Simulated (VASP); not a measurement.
Here is a VASP 6.6.1 calculation.

The input INCAR:

```
SYSTEM = WS2
ALGO     = Normal         ! electronic algorithm
EDIFF    = 1E-6           ! SCF threshold, eV
ENCUT    = 520            ! plane-wave cutoff, eV
GGA      = PE             ! functional
ISIF     = 2              ! what is computed and relaxed
ISMEAR   = 0              ! smearing method
ISPIN    = 2              ! spin polarisation
LASPH    = .TRUE.         ! aspherical terms in the spheres
LCHARG   = .FALSE.        ! write CHGCAR
LDAU     = .TRUE.         ! DFT+U
LDAUJ    = 0 0          
LDAUL    = 2 -1           ! shell
LDAUPRINT= 1            
LDAUTYPE = 2            
LDAUU    = 4 0            ! U, eV
LMAXMIX  = 4              ! l up to which the mixer works
LORBIT   = 11             ! projections on sites
LREAL    = .FALSE.        ! projectors in reciprocal space
LWAVE    = .FALSE.        ! write WAVECAR
MAGMOM   = 2 -2 0 0 0 0   ! initial moments
NBANDS   = 39             ! bands
NELM     = 150            ! most SCF steps
PREC     = Accurate       ! precision mode
SIGMA    = 0.05           ! smearing width, eV
```

The input KPOINTS:

```
k-points
0
G
  7 7 2
  0 0 0
```

Contents of POSCAR:

```
WS2
1.0
    3.1799994900      0.0000000000      0.0000000000
   -1.5899997400      2.7539603400      0.0000000000
    0.0000000000      0.0000000000     12.4999993200
W S
2 4
Direct
    0.3333333333      0.6666666667      0.2500000000
    0.6666666667      0.3333333333      0.7500000000
    0.3333333333      0.6666666667      0.6200000000
    0.6666666667      0.3333333333      0.1200000000
    0.3333333333      0.6666666667      0.8800000000
    0.6666666667      0.3333333333      0.3800000000
```

Potentials or basis: VASP PAW PBE potentials, release 64 (W_sv, S).

Run with:

```bash
$ cat potpaw_PBE.64/W_sv/POTCAR potpaw_PBE.64/S/POTCAR > POTCAR
$ mpirun -np 1 vasp_std > vasp.out
```

What does it give for the largest force?

0.709 eV/Å.

What does it give for the pressure?

-0.6 GPa.

What does it give for the band gap on the k mesh?

1.11 eV (least direct gap 2.25 eV).

Predict the net moment.

0.00 μB per cell.

Stress tensor (GPa, compression positive):
```
 0.93  0.00  0.00
 0.00  0.93  0.00
 0.00  0.00 -3.66
```

Caveat: spin-orbit coupling is left out, which moves the levels of the heavy elements; this functional lacks dispersion, which binds layers or chains, so the pressure and a relaxed spacing across them are unreliable. A k mesh can miss the band edges.

Run time: the PBE+U single point behind this (6 atoms in its input) took 2.5 min of wall time on one MPI rank of Intel Xeon Platinum 8259CL (Skylake/Cascade Lake). The host was shared with other jobs, which can slow a run.
